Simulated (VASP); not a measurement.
# Ni (P6_3/mmc) in VASP: notebook

Ni is run at these levels: PBEsol; tasks: single point.

All numbers are computed with VASP 6.6.1; they aren't measurements. Logs are shortened: lines on timing, memory, paths and dates and some standing lists are left out, and cuts for length are marked.

## 1. The cell of the first run

The structure is hexagonal, space group P6_3/mmc (No. 194). The conventional cell has a = 2.443 Å, b = 2.443 Å, c = 4.018 Å, α = 90.00°, β = 90.00°, γ = 120.00°. Within 3.2 Å of Ni (site symmetry -6m2) lie 12 Ni at 2.44 to 2.45 Å.

## 2. Single point, PBEsol

INCAR

```
SYSTEM = Ni
PREC = Accurate
ENCUT = 520
EDIFF = 1E-6
ISMEAR = -1
SIGMA = 0.1
LREAL = .False.
LASPH = .True.
NELM = 60
ALGO = Normal
ISIF = 2
LWAVE = .False.
LCHARG = .False.
GGA = PS
NBANDS = 17
```

KPOINTS

```
Automatic mesh
0
Gamma
  14 14 8
  0 0 0
```

POSCAR

```
Ni
1.0
    2.4434674628      0.0000000000      0.0000000000
   -1.2217337314      2.1161048961      0.0000000000
    0.0000000000      0.0000000000      4.0175301701
Ni
2
Direct
    0.3333333333      0.6666666667      0.2500000000
    0.6666666667      0.3333333333      0.7500000000
```

Potentials or basis: VASP PAW PBE potentials, release 64 (Ni).

Started as:

```sh
> cat potpaw_PBE.64/Ni/POTCAR > POTCAR
> mpirun -np 1 vasp_std > vasp.out
```

OUTCAR:

```text
SYSTEM = Ni
   PREC = Accurate
   ENCUT = 520
   EDIFF = 1E-6
   ISMEAR = -1
   LREAL = .False.
   LASPH = .True.
   NELM = 60
   ISIF = 2
   GGA = PS

 ion  position               nearest neighbor table
   1  0.333  0.667  0.250-   2 2.45   2 2.45   2 2.45   2 2.45   2 2.45   2 2.45
   2  0.667  0.333  0.750-   1 2.45   1 2.45   1 2.45   1 2.45   1 2.45   1 2.45

  LATTYP: Found a hexagonal cell.
 ALAT       =     2.4434674628
 C/A-ratio  =     1.6441922110

  Lattice vectors:

 A1 = (   2.4434674628,   0.0000000000,   0.0000000000)
 A2 = (  -1.2217337314,   2.1161048961,   0.0000000000)
 A3 = (   0.0000000000,   0.0000000000,   4.0175301701)

Analysis of symmetry for initial positions (statically):
=====================================================================
 Subroutine PRICEL returns:
 Original cell was already a primitive cell.

 Routine SETGRP: Setting up the symmetry group for a
 hexagonal supercell.

 Subroutine GETGRP returns: Found 24 space group operations
 (whereof 12 operations were pure point group operations)
 out of a pool of 24 trial point group operations.

The static configuration has the point symmetry D_3d.
 The point group associated with its full space group is D_6h.

Analysis of symmetry for dynamics (positions and initial velocities):
=====================================================================
 Subroutine PRICEL returns:
 Original cell was already a primitive cell.

 Routine SETGRP: Setting up the symmetry group for a
 hexagonal supercell.

 Subroutine GETGRP returns: Found 24 space group operations
 (whereof 12 operations were pure point group operations)
 out of a pool of 24 trial point group operations.

The dynamic configuration has the point symmetry D_3d.
 The point group associated with its full space group is D_6h.

 Subroutine INISYM returns: Found 24 space group operations
 (whereof 12 operations are pure point group operations),
 and found     1 'primitive' translations

----------------------------------------------------------------------------------------

                                     Primitive cell

  volume of cell :      20.7732

  direct lattice vectors                    reciprocal lattice vectors
     2.443467463  0.000000000  0.000000000     0.409254478  0.236283183  0.000000000
    -1.221733731  2.116104896  0.000000000     0.000000000  0.472566366  0.000000000
     0.000000000  0.000000000  4.017530170     0.000000000  0.000000000  0.248909145

  length of vectors
     2.443467463  2.443467463  4.017530170     0.472566366  0.472566366  0.248909145

  position of ions in fractional coordinates (direct lattice)
     0.333333333  0.666666667  0.250000000
     0.666666667  0.333333333  0.750000000

  ion indices of the primitive-cell ions
   primitive index   ion index
                 1           1
                 2           2

----------------------------------------------------------------------------------------

 KPOINTS: Automatic mesh

Automatic generation of k-mesh.
 Grid dimensions read from file:
 generate k-points for:   14   14    8

 Generating k-lattice:

  Cartesian coordinates                     Fractional coordinates (reciprocal lattice)
     0.029232463  0.016877370  0.000000000     0.071428571  0.000000000  0.000000000
     0.000000000  0.033754740  0.000000000     0.000000000  0.071428571  0.000000000
     0.000000000  0.000000000  0.031113643     0.000000000  0.000000000  0.125000000

  Length of vectors
     0.033754740  0.033754740  0.031113643

  Shift w.r.t. Gamma in fractional coordinates (k-lattice)
     0.000000000  0.000000000  0.000000000

 Subroutine IBZKPT returns following result:
 ===========================================

 Found    120 irreducible k-points:

 Following reciprocal coordinates:
            Coordinates               Weight
  0.000000  0.000000  0.000000      1.000000
  0.071429 -0.000000  0.000000      6.000000
  0.142857  0.000000  0.000000      6.000000
  0.214286 -0.000000  0.000000      6.000000
  0.285714 -0.000000  0.000000      6.000000
  0.357143 -0.000000  0.000000      6.000000
[... 16 lines left out ...]
  0.285714  0.285714  0.000000      6.000000
  0.357143  0.285714  0.000000      6.000000
 [... further k-points ...]
   k-points           NKPTS =    120   k-points in BZ     NKDIM =    120   number of bands    NBANDS=     17
   number of dos      NEDOS =    301   number of ions     NIONS =      2
   total plane-waves  NPLWV =   9720
   dimension x,y,z NGX =    18 NGY =   18 NGZ =   30
   dimension x,y,z NGXF=    36 NGYF=   36 NGZF=   60
   ions per type =               2
   NGX,Y,Z   is equivalent  to a cutoff of  12.25, 12.25, 12.41 a.u.
   NGXF,Y,Z  is equivalent  to a cutoff of  24.49, 24.49, 24.83 a.u.
 SYSTEM =  Ni
   PREC   = accura    normal or accurate (medium, high low for compatibility)
   ISTART =      0    job   : 0-new  1-cont  2-samecut
   ICHARG =      2    charge: 1-file 2-atom 10-const
   ISPIN  =      1    spin polarized calculation?
   LNONCOLLINEAR =      F non collinear calculations
   LSORBIT =      F    spin-orbit coupling
   LASPH  =      T    aspherical Exc in radial PAW
   ENCUT  =  520.0 eV  38.22 Ry    6.18 a.u.   4.54  4.54  7.47*2*pi/ulx,y,z
   NELM   =     60;   NELMIN=  2; NELMDL= -5     # of ELM steps
   EDIFF  = 0.1E-05   stopping-criterion for ELM
   LREAL  =      F    real-space projection
   EDIFFG = 0.1E-04   stopping-criterion for IOM
   NSW    =      0    number of steps for IOM
   IBRION =     -1    ionic relax: 0-MD 1-quasi-New 2-CG
   NFREE  =      0    steps in history (QN), initial steepest desc. (CG)
   ISIF   =      2    stress and relaxation
   ISYM   =      2    0-nonsym 1-usesym 2-fastsym
   POTIM  = 0.5000    time-step for ionic-motion
   TEBEG  =    0.0;   TEEND  =   0.0 temperature during run
   PSTRESS=    0.0 pullay stress
   NELECT =      20.0000    total number of electrons
   NUPDOWN=      -1.0000    fix difference up-down
   EMIN   =  10.00;   EMAX   =-10.00  energy-range for DOS
   EFERMI =   0.00;   METHOD = LEGACY
   ISMEAR =    -1;   SIGMA  =   0.10  broadening in eV -4-tet -1-fermi 0-gaus
   EFERMI_NEDOS =   21; number of points for ismear=-14 and -15
   IALGO  =     38    algorithm
   IMIX   =      4    mixing-type and parameters
     AMIX     =   0.40;   BMIX     =  1.00
     AMIX_MAG =   1.60;   BMIX_MAG =  1.00
  volume/ion in A,a.u.               =      10.39        70.09
  Fermi-wavevector in a.u.,A,eV,Ry     =   1.616530  3.054799 35.554341  2.613170
  Thomas-Fermi vector in A             =   2.711102
   LORBIT       =      0    0 simple, 1 ext, 2 COOP (PROOUT), +10 PAW based schemes
   GGA     = PS    functional components
   LHFCALC =     F    Hartree Fock is set to
   AEXX    =    0.0000 exact exchange contribution
   IVDW    =     0    specifies the selected vdW correction
   LEPSILON=     F    determine dielectric tensor
   LRPA    =     F    only Hartree local field effects (RPA)
 non-spin polarized calculation
  energy-cutoff  :      520.00
  volume of cell :       20.77
 maximum number of plane-waves:       578
   NGX =  9   NGY =  9   NGZ = 15

 number of electron      19.9999983 magnetization

 Free energy of the ion-electron system (eV)
  ---------------------------------------------------
  ext. energy  EPLUGINS =         0.00000000
  ---------------------------------------------------
  free energy    TOTEN  =       -12.22259724 eV

  energy without entropy =      -12.03864986  energy(sigma->0) =      -12.13062355

 E-fermi :   9.7225     XC(G=0): -13.7105

 val. band max:        9.7209293344   @ k =   0.3571   0.2143   0.2500
 cond. band min:       9.7225444891   @ k =   0.5000  -0.0000   0.1250
 fundamental gap:      0.0016151547
 Fermi energy:         9.7225324072

 k-point     1 :       0.0000    0.0000    0.0000
  band No.  band energies     occupation
      1       0.4657      2.00000
      2       4.9659      2.00000
      3       7.6740      2.00000
      4       7.7720      2.00000
      5       7.7720      2.00000
      6       8.0674      2.00000
[... 9 lines left out ...]
     16      35.2150      0.00000
     17      35.8632      0.00000

 k-point     2 :       0.0714   -0.0000    0.0000
  band No.  band energies     occupation
      1       0.6503      2.00000
      2       5.0846      2.00000
      3       7.5455      2.00000
      4       7.8560      2.00000
      5       7.8743      2.00000
      6       8.0237      2.00000
[... 9 lines left out ...]
     16      33.3896      0.00000
     17      35.8113      0.00000

 k-point     3 :       0.1429    0.0000    0.0000
  band No.  band energies     occupation
      1       1.1925      2.00000
      2       5.4018      2.00000
      3       7.3226      2.00000
      4       7.5923      2.00000
      5       7.8625      2.00000
      6       8.0974      2.00000
[... 9 lines left out ...]
     16      32.4365      0.00000
     17      34.9483      0.00000

 k-point     4 :       0.2143   -0.0000    0.0000
  band No.  band energies     occupation
      1       2.0516      2.00000
      2       5.7739      2.00000
      3       6.9404      2.00000
      4       7.1046      2.00000
      5       7.7214      2.00000
      6       8.1593      2.00000
[... 9 lines left out ...]
     16      31.4621      0.00000
     17      31.8665      0.00000
[... 343 lines left out ...]
      1       5.8971      2.00000
      2       6.0101      2.00000
      3       6.0886      2.00000
      4       6.7603      2.00000
      5       7.4675      2.00000
      6       7.6644      2.00000
[... 9 lines left out ...]
     16      23.7809      0.00000
     17      25.0638      0.00000

 k-point    23 :       0.2857    0.2857    0.0000
  band No.  band energies     occupation
      1       6.0260      2.00000
      2       6.0565      2.00000
      3       6.3748      2.00000
      4       6.4247      2.00000
      5       7.4069      2.00000
      6       7.6582      2.00000
[... 9 lines left out ...]
     16      24.9956      0.00000
     17      25.8980      0.00000

 k-point    24 :       0.3571    0.2857    0.0000
  band No.  band energies     occupation
      1       6.0597      2.00000
      2       6.1817      2.00000
      3       6.2927      2.00000
      4       6.5565      2.00000
      5       7.4469      2.00000
      6       7.5345      2.00000
[... 9 lines left out ...]
     16      23.5191      0.00000
     17      25.2596      0.00000

 [... further k-points ...]
[... 5 lines left out ...]
  --------------------------------------------------------------------------------------
  -------------------------------------------------------------------------------------
  Total        0.0022066      0.0022066     -0.0059576     -0.0000000      0.0000000      0.0000000
  in kB        0.1701906      0.1701906     -0.4594969     -0.0000000      0.0000000      0.0000000
  external PRESSURE =      -0.0397052 kB  Pullay stress =       0.0000000 kB

 VOLUME and BASIS-vectors are now :
 -----------------------------------------------------------------------------
  energy-cutoff  :      520.00
  volume of cell :       20.77
      direct lattice vectors                 reciprocal lattice vectors
     2.443467463  0.000000000  0.000000000     0.409254478  0.236283183  0.000000000
    -1.221733731  2.116104896  0.000000000     0.000000000  0.472566366  0.000000000
     0.000000000  0.000000000  4.017530170     0.000000000  0.000000000  0.248909145

 POSITION                                       TOTAL-FORCE (eV/Angst)
 -----------------------------------------------------------------------------------
     -0.00000      1.41074      1.00438        -0.000000      0.000000      0.000000
      1.22173      0.70537      3.01315         0.000000     -0.000000      0.000000
 -----------------------------------------------------------------------------------
    total drift:                               -0.000000      0.000000     -0.000000

  FREE ENERGIE OF THE ION-ELECTRON SYSTEM (eV)
  ---------------------------------------------------
  free  energy   TOTEN  =       -12.2225972400 eV

  energy  without entropy=      -12.0386498585  energy(sigma->0) =      -12.13062355
```

Wall time 20 s (1 thread of Intel Xeon Platinum 8488C (Sapphire Rapids), shared host); peak memory 0.15 GiB.

Results:

- Free energy: -12.2226 eV
- Pressure: 0.0 GPa
- Band gap on the k mesh: zero (band 10 reaches 9.82 eV, above the bottom of band 11 at 9.24 eV)

Levels at points of the mesh, in eV from the Fermi level:
| k point | band 6 | band 7 | band 8 | band 9 | band 10 | band 11 | band 12 | band 13 | band 14 | band 15 |
| --- | --- | --- | --- | --- | --- | --- | --- | --- | --- | --- |
| (0.00, 0.00, 0.00) | -1.66 | -1.66 | -1.20 | -1.20 | -0.38 | -0.17 | -0.17 | 6.24 | 23.13 | 25.49 |
| (0.50, 0.00, 0.00) | -1.96 | -1.64 | -0.04 | 0.02 | 0.09 | 1.61 | 3.54 | 9.78 | 10.38 | 12.97 |
| (0.00, 0.00, 0.50) | -1.99 | -1.99 | -1.99 | -0.48 | -0.48 | -0.48 | -0.48 | 14.91 | 14.91 | 23.87 |
| (0.50, 0.00, 0.50) | -1.11 | -0.55 | -0.55 | 0.04 | 0.04 | 1.67 | 1.67 | 7.44 | 7.44 | 18.96 |

Caveat: the PAW data sets were made with another functional, which shifts forces and pressure a little; the run has no spin polarisation. Spin polarisation is off, so any magnetic state and its effect on volume and gap are missing.

## 3. Single point, PBEsol (volume scaled by 0.88)

INCAR

```
PREC = Accurate
ENCUT = 520
EDIFF = 1E-7
ISMEAR = -1
SIGMA = 0.1
LREAL = False
LASPH = True
NELM = 60
ALGO = Normal
ISIF = 2
LWAVE = False
LCHARG = False
GGA = PS
NBANDS = 17
```

KPOINTS

```
regular mesh
0
Gamma
  17 17 9
```

POSCAR

```
Ni
1.0
    2.3415357043      0.0000000000      0.0000000000
   -1.1707678522      2.0278294038      0.0000000000
    0.0000000000      0.0000000000      3.8499347667
Ni
2
Direct
    0.3333333333      0.6666666667      0.2500000000
    0.6666666667      0.3333333333      0.7500000000
```

Potentials or basis: VASP PAW PBE potentials, release 64 (Ni).

Started as:

```sh
> cat potpaw_PBE.64/Ni/POTCAR > POTCAR
> mpirun -np 1 vasp_std > vasp.out
```

OUTCAR:

```text
PREC = Accurate
   ENCUT = 520
   EDIFF = 1E-7
   ISMEAR = -1
   LREAL = False
   LASPH = True
   NELM = 60
   ISIF = 2
   GGA = PS

 ion  position               nearest neighbor table
   1  0.333  0.667  0.250-   2 2.35   2 2.35   2 2.35   2 2.35   2 2.35   2 2.35
   2  0.667  0.333  0.750-   1 2.35   1 2.35   1 2.35   1 2.35   1 2.35   1 2.35

  LATTYP: Found a hexagonal cell.
 ALAT       =     2.3415357043
 C/A-ratio  =     1.6441922110

  Lattice vectors:

 A1 = (   2.3415357043,   0.0000000000,   0.0000000000)
 A2 = (  -1.1707678522,   2.0278294038,   0.0000000000)
 A3 = (   0.0000000000,   0.0000000000,   3.8499347667)

Analysis of symmetry for initial positions (statically):
=====================================================================
 Subroutine PRICEL returns:
 Original cell was already a primitive cell.

 Routine SETGRP: Setting up the symmetry group for a
 hexagonal supercell.

 Subroutine GETGRP returns: Found 24 space group operations
 (whereof 12 operations were pure point group operations)
 out of a pool of 24 trial point group operations.

[... 158 lines left out ...]
  ext. energy  EPLUGINS =         0.00000000
  ---------------------------------------------------
  free energy    TOTEN  =       -11.95067164 eV

  energy without entropy =      -11.78438899  energy(sigma->0) =      -11.86753032

 E-fermi :  11.7743     XC(G=0): -14.5015

 val. band max:       11.7737188781   @ k =   0.4118   0.0588   0.2222
 cond. band min:      11.7769672493   @ k =   0.4118   0.1176   0.4444
 fundamental gap:      0.0032483712
 Fermi energy:        11.7743366841

 k-point     1 :       0.0000    0.0000    0.0000
  band No.  band energies     occupation
      1       1.5458      2.00000
      2       6.1871      2.00000
      3       9.3054      2.00000
      4       9.4165      2.00000
      5       9.4165      2.00000
      6       9.7797      2.00000
[... 457 lines left out ...]
      4       8.0559      2.00000
      5       9.2904      2.00000
      6       9.3987      2.00000
[... 9 lines left out ...]
     16      33.3112      0.00000
     17      34.4143      0.00000

 [... further k-points ...]
[... 5 lines left out ...]
  --------------------------------------------------------------------------------------
  -------------------------------------------------------------------------------------
  Total        4.5102483      4.5102483      4.5198693     -0.0000000     -0.0000000      0.0000000
  in kB      395.2987713    395.2987713    396.1420017     -0.0000000     -0.0000000      0.0000000
  external PRESSURE =     395.5798481 kB  Pullay stress =       0.0000000 kB

 VOLUME and BASIS-vectors are now :
 -----------------------------------------------------------------------------
  energy-cutoff  :      520.00
  volume of cell :       18.28
      direct lattice vectors                 reciprocal lattice vectors
     2.341535704  0.000000000  0.000000000     0.427070148  0.246569065  0.000000000
    -1.170767852  2.027829404  0.000000000     0.000000000  0.493138130  0.000000000
     0.000000000  0.000000000  3.849934767     0.000000000  0.000000000  0.259744661

 POSITION                                       TOTAL-FORCE (eV/Angst)
 -----------------------------------------------------------------------------------
     -0.00000      1.35189      0.96248        -0.000000      0.000000      0.000000
      1.17077      0.67594      2.88745         0.000000     -0.000000      0.000000
 -----------------------------------------------------------------------------------
    total drift:                               -0.000000      0.000000     -0.000000

  FREE ENERGIE OF THE ION-ELECTRON SYSTEM (eV)
  ---------------------------------------------------
  free  energy   TOTEN  =       -11.9506716394 eV

  energy  without entropy=      -11.7843889923  energy(sigma->0) =      -11.86753032
```

It took 31 s on 1 thread of Intel Xeon Platinum 8488C (Sapphire Rapids), shared host; peak memory 0.15 GiB.

What came out:

```
Free energy            : -11.9507 eV
Pressure               : 39.6 GPa
Band gap on the k mesh : zero (band 10 reaches 11.90 eV, above the bottom of band 11 at 11.28 eV)
```

Levels at points of the mesh, in eV from the Fermi level:
```tsv
k point	band 8	band 9	band 10	band 11	band 12	band 13
(0.00, 0.00, 0.00)	-1.44	-1.44	-0.64	-0.20	-0.20	7.25
```

Caveat: the PAW data sets were made with another functional, which shifts forces and pressure a little; the run has no spin polarisation. Spin polarisation is off, so any magnetic state and its effect on volume and gap are missing.

## 4. Single point, PBEsol (volume scaled by 0.92)

INCAR

```
ALGO = Normal ; EDIFF = 1E-6
ENCUT = 520 ; GGA = PS
ISIF = 2 ; ISMEAR = -1
LASPH = True ; LCHARG = False
LREAL = False ; LWAVE = False
NBANDS = 17 ; NELM = 60
PREC = Accurate ; SIGMA = 0.1
```

KPOINTS

```
k-points
0
Gamma
  17 17 9
```

POSCAR

```
Ni
1.0
    2.3764891516      0.0000000000      0.0000000000
   -1.1882445758      2.0580999771      0.0000000000
    0.0000000000      0.0000000000      3.9074049525
Ni
2
Direct
    0.3333333333      0.6666666667      0.2500000000
    0.6666666667      0.3333333333      0.7500000000
```

Started as:

```sh
> cat potpaw_PBE.64/Ni/POTCAR > POTCAR
> mpirun -np 1 vasp_std > vasp.out
```

Run time: 28 s. Hardware: 1 thread of Intel Xeon Platinum 8488C (Sapphire Rapids), shared host; peak memory 0.16 GiB.

It converged, with:

```yaml
Free_energy: -12.1117 eV
Pressure: 23.0 GPa
Band_gap_on_the_k_mesh: zero (band 10 reaches 11.14 eV, above the bottom of band 11 at 10.56 eV)
```

Levels at points of the mesh, in eV from the Fermi level:
```
           k point  band 6  band 7  band 8  band 9  band 10  band 11  band 12  band 13  band 14  band 15
(0.00, 0.00, 0.00)   -1.87   -1.87   -1.35   -1.35    -0.55    -0.19    -0.19     6.88    23.83    26.90
```

Caveat: the PAW data sets were made with another functional, which shifts forces and pressure a little; the run has no spin polarisation. Spin polarisation is off, so any magnetic state and its effect on volume and gap are missing.

(Continued in part 2 of 2.)
